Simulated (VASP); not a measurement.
# CuI (Cmcm) in VASP: single point with PBEsol

Aim: the single point of CuI with PBEsol.

All numbers are computed with VASP 6.6.1; they aren't measurements. Logs are shortened: lines on timing, memory, paths and dates and some standing lists are left out, and cuts for length are marked.

### Step 1. The cell of the first run

It takes space group Cmcm (No. 63, orthorhombic). The conventional cell has a = 7.466 Å, b = 7.422 Å, c = 4.307 Å, α = 90.00°, β = 90.00°, γ = 90.00°. Cu (site symmetry m2m) has 2 Cu at 2.46 Å and 3 I at 2.58 to 2.59 Å within 3.2 Å. I (site symmetry m2m) has 3 Cu at 2.58 to 2.59 Å within 3.4 Å.

### Step 2. Single point, PBEsol

Input file INCAR:

```
SYSTEM = CuI
PREC     = Accurate       ! precision mode
ENCUT    = 520            ! plane-wave cutoff, eV
EDIFF    = 1E-6           ! SCF threshold, eV
ISMEAR   = 0              ! smearing method
SIGMA    = 0.01           ! smearing width, eV
LREAL    = .FALSE.        ! projectors in reciprocal space
LASPH    = .TRUE.         ! aspherical terms in the spheres
NELM     = 60             ! most SCF steps
ALGO     = Normal         ! electronic algorithm
ISIF     = 2              ! what is computed and relaxed
LWAVE    = .FALSE.        ! write WAVECAR
LCHARG   = .FALSE.        ! write CHGCAR
GGA      = PS             ! functional
NBANDS   = 26             ! bands
```

Input file KPOINTS:

```
regular mesh
0
G
  4 4 4
  0 0 0
```

Input file POSCAR:

```
CuI
1.0
    3.7331700000     -3.7110900000      0.0000000000
    3.7331700000      3.7110900000      0.0000000000
    0.0000000000      0.0000000000      4.3070000000
Cu I
2 2
Direct
    0.4204400000      0.5795600000      0.7500000000
    0.5795600000      0.4204400000      0.2500000000
    0.7700400000      0.2299600000      0.7500000000
    0.2299600000      0.7700400000      0.2500000000
```

Potentials or basis: VASP PAW PBE potentials, release 64 (Cu, I).

Run with:

```
cat potpaw_PBE.64/Cu/POTCAR potpaw_PBE.64/I/POTCAR > POTCAR
mpirun -np 1 vasp_std > vasp.out
```

OUTCAR:

```text
SYSTEM = CuI
   PREC = Accurate
   ENCUT = 520
   EDIFF = 1E-6
   ISMEAR = 0
   LREAL = .FALSE.
   LASPH = .TRUE.
   NELM = 60
   ISIF = 2
   GGA = PS

 ion  position               nearest neighbor table
   1  0.420  0.580  0.750-   2 2.46   2 2.46   4 2.58   4 2.58   3 2.59
   2  0.580  0.420  0.250-   1 2.46   1 2.46   3 2.58   3 2.58   4 2.59
   3  0.770  0.230  0.750-   2 2.58   2 2.58   1 2.59
   4  0.230  0.770  0.250-   1 2.58   1 2.58   2 2.59

  LATTYP: Found a base centered orthorhombic cell.
 ALAT       =     7.4221800000
 B/A-ratio  =     1.0059497344
 C/A-ratio  =     0.5802877322

  Lattice vectors:

 A1 = (  -3.7331700000,  -3.7110900000,   0.0000000000)
 A2 = (   3.7331700000,  -3.7110900000,   0.0000000000)
 A3 = (   0.0000000000,   0.0000000000,   4.3070000000)

Analysis of symmetry for initial positions (statically):
=====================================================================
 Subroutine PRICEL returns:
 Original cell was already a primitive cell.

 Routine SETGRP: Setting up the symmetry group for a
 base centered orthorhombic supercell.

 Subroutine GETGRP returns: Found  8 space group operations
 (whereof  4 operations were pure point group operations)
 out of a pool of  8 trial point group operations.

The static configuration has the point symmetry C_2h.
 The point group associated with its full space group is D_2h.

Analysis of symmetry for dynamics (positions and initial velocities):
=====================================================================
 Subroutine PRICEL returns:
 Original cell was already a primitive cell.

 Routine SETGRP: Setting up the symmetry group for a
 base centered orthorhombic supercell.

 Subroutine GETGRP returns: Found  8 space group operations
 (whereof  4 operations were pure point group operations)
 out of a pool of  8 trial point group operations.

The dynamic configuration has the point symmetry C_2h.
 The point group associated with its full space group is D_2h.

 Subroutine INISYM returns: Found  8 space group operations
 (whereof  4 operations are pure point group operations),
 and found     1 'primitive' translations

----------------------------------------------------------------------------------------

                                     Primitive cell

  volume of cell :     119.3395

  direct lattice vectors                    reciprocal lattice vectors
     3.733170000 -3.711090000  0.000000000     0.133934431 -0.134731305  0.000000000
     3.733170000  3.711090000  0.000000000     0.133934431  0.134731305  0.000000000
[... 86 lines left out ...]
   LREAL  =      F    real-space projection
   EDIFFG = 0.1E-04   stopping-criterion for IOM
   NSW    =      0    number of steps for IOM
   IBRION =     -1    ionic relax: 0-MD 1-quasi-New 2-CG
   NFREE  =      0    steps in history (QN), initial steepest desc. (CG)
   ISIF   =      2    stress and relaxation
   ISYM   =      2    0-nonsym 1-usesym 2-fastsym
   POTIM  = 0.5000    time-step for ionic-motion
   TEBEG  =    0.0;   TEEND  =   0.0 temperature during run
   PSTRESS=    0.0 pullay stress
   NELECT =      36.0000    total number of electrons
   NUPDOWN=      -1.0000    fix difference up-down
   EMIN   =  10.00;   EMAX   =-10.00  energy-range for DOS
   EFERMI =   0.00;   METHOD = LEGACY
   ISMEAR =     0;   SIGMA  =   0.01  broadening in eV -4-tet -1-fermi 0-gaus
   EFERMI_NEDOS =   21; number of points for ismear=-14 and -15
   IALGO  =     38    algorithm
   IMIX   =      4    mixing-type and parameters
     AMIX     =   0.40;   BMIX     =  1.00
     AMIX_MAG =   1.60;   BMIX_MAG =  1.00
  volume/ion in A,a.u.               =      29.83       201.34
  Fermi-wavevector in a.u.,A,eV,Ry     =   1.097946  2.074817 16.401623  1.205485
  Thomas-Fermi vector in A             =   2.234315
   LORBIT       =      0    0 simple, 1 ext, 2 COOP (PROOUT), +10 PAW based schemes
   GGA     = PS    functional components
   LHFCALC =     F    Hartree Fock is set to
   AEXX    =    0.0000 exact exchange contribution
   IVDW    =     0    specifies the selected vdW correction
   LEPSILON=     F    determine dielectric tensor
   LRPA    =     F    only Hartree local field effects (RPA)
 non-spin polarized calculation
 Gauss-broadening in eV      SIGMA  =   0.01
  energy-cutoff  :      520.00
  volume of cell :      119.34
 maximum number of plane-waves:      3240
   NGX = 19   NGY = 19   NGZ = 17

 number of electron      35.9999983 magnetization

 Free energy of the ion-electron system (eV)
  ---------------------------------------------------
  ext. energy  EPLUGINS =         0.00000000
  ---------------------------------------------------
  free energy    TOTEN  =       -12.31978482 eV

  energy without entropy =      -12.31978482  energy(sigma->0) =      -12.31978482

 E-fermi :   3.7651     XC(G=0):  -8.7813

 val. band max:        3.7181775653   @ k =   0.0000   0.0000   0.0000
 cond. band min:       4.6576055733   @ k =   0.0000   0.0000   0.0000
 fundamental gap:      0.9394280079
 Fermi energy:         3.7650783884

 k-point     1 :       0.0000    0.0000    0.0000
  band No.  band energies     occupation
      1     -10.1549      2.00000
      2      -9.4094      2.00000
      3      -1.8629      2.00000
      4      -0.5252      2.00000
      5      -0.3059      2.00000
      6      -0.2305      2.00000
[... 598 lines left out ...]
     25      11.7790      0.00000
     26      11.7790      0.00000

------------------------ aborting loop because EDIFF is reached ----------------------------------------

  FORCE on cell =-STRESS in cart. coord.  units (eV):
  Direction    XX          YY          ZZ          XY          YZ          ZX
  --------------------------------------------------------------------------------------
  -------------------------------------------------------------------------------------
  Total       -0.2780858     -0.9738718     -1.1169342      0.0000000      0.0000000      0.0000000
  in kB       -3.7334060    -13.0745950    -14.9952619      0.0000000      0.0000000      0.0000000
  external PRESSURE =     -10.6010876 kB  Pullay stress =       0.0000000 kB

 VOLUME and BASIS-vectors are now :
 -----------------------------------------------------------------------------
  energy-cutoff  :      520.00
  volume of cell :      119.34
      direct lattice vectors                 reciprocal lattice vectors
     3.733170000 -3.711090000  0.000000000     0.133934431 -0.134731305  0.000000000
     3.733170000  3.711090000  0.000000000     0.133934431  0.134731305  0.000000000
     0.000000000  0.000000000  4.307000000     0.000000000  0.000000000  0.232180172

 POSITION                                       TOTAL-FORCE (eV/Angst)
 -----------------------------------------------------------------------------------
      3.73317      0.59051      3.23025         0.000000      0.026289      0.000000
      3.73317     -0.59051      1.07675         0.000000     -0.026289     -0.000000
      3.73317     -2.00429      3.23025         0.000000      0.147365     -0.000000
      3.73317      2.00429      1.07675         0.000000     -0.147365      0.000000
 -----------------------------------------------------------------------------------
    total drift:                               -0.000000      0.000000     -0.000000

  FREE ENERGIE OF THE ION-ELECTRON SYSTEM (eV)
  ---------------------------------------------------
  free  energy   TOTEN  =       -12.3197848167 eV

  energy  without entropy=      -12.3197848167  energy(sigma->0) =      -12.31978482
```

stdout:

```text
POSCAR found type information on POSCAR CuI
 POSCAR found :  2 types and       4 ions
 scaLAPACK will be used
 -----------------------------------------------------------------------------
|                                                                             |
|                                                                             |
|     You enforced a specific xc type in the INCAR file but a different       |
|     I HOPE YOU KNOW WHAT YOU ARE DOING!                                     |
|                                                                             |
 -----------------------------------------------------------------------------

 LDA part: xc-table for (Slater+PW92), standard interpolation
 POSCAR, INCAR and KPOINTS ok, starting setup
 FFT: planning ... GRIDC
 FFT: planning ... GRID_SOFT
 FFT: planning ... GRID
 WAVECAR not read
 entering main loop
```

Run time: 32 s. Hardware: 1 thread of Intel Xeon 6975P-C (Granite Rapids), shared host; peak memory 0.25 GiB.

Results:

* Free energy: -12.3198 eV
* Pressure: -1.1 GPa
* Largest force: 0.147 eV/Å
* Band gap on the k mesh: 0.94 eV

Forces in eV/Å, atoms in the order of the input:
```
Cu   0.000  0.026  0.000
Cu   0.000 -0.026  0.000
I    0.000  0.147  0.000
I    0.000 -0.147  0.000
```

Caveat: the PAW data sets were made with another functional, which shifts forces and pressure a little; spin-orbit coupling is left out, which moves the levels of the heavy elements.
